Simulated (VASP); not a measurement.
A run of VASP 6.6.1 is set up as follows.

Contents of INCAR:

```
SYSTEM = MoS2
ALGO = Fast
EDIFF = 1E-7
ENCUT = 520
GGA = PE
ISIF = 2
ISMEAR = 0
IVDW = 12
LASPH = .True.
LCHARG = .False.
LREAL = .False.
LWAVE = .False.
NBANDS = 20
NELM = 60
PREC = Accurate
SIGMA = 0.15
```

KPOINTS

```
k-points
0
Gamma
  18 18 18
  0 0 0
```

POSCAR

```
MoS2
1.0
    1.5079765253      0.9384720024      5.9589013495
   -1.5079765253      0.9384720024      5.9589013495
    0.0000000000     -1.8769440048      5.9589013495
Mo S
1 2
Direct
    0.0000000000      0.0000000000      0.0000000000
    0.7563304588      0.7563304588      0.7563304588
    0.2436695412      0.2436695412      0.2436695412
```

Potentials or basis: VASP PAW PBE potentials, release 64 (Mo_sv, S).

Command:

```bash
$ cat potpaw_PBE.64/Mo_sv/POTCAR potpaw_PBE.64/S/POTCAR > POTCAR
$ mpirun -np 1 vasp_std > vasp.out
```

(1) Estimate the largest force.

(2) What does it give for the dispersion energy per atom?

(3) Estimate the pressure.

## Answers

(1) 0.355 eV/Å.

(2) -0.450 eV.

(3) 0.8 GPa.

Caveat: the cell differs from its parent crystal (strain -0.0375 x Voigt [1, -1, 0, 0, 0, 0]); the stress differs along the axes, from -8 to 10 GPa.

Timing: the PBE+D3(BJ) single point behind this (3 atoms in its input) took 2.1 h of wall time on one MPI rank of virtual AMD Turin. The host was shared with other jobs, which can slow a run.
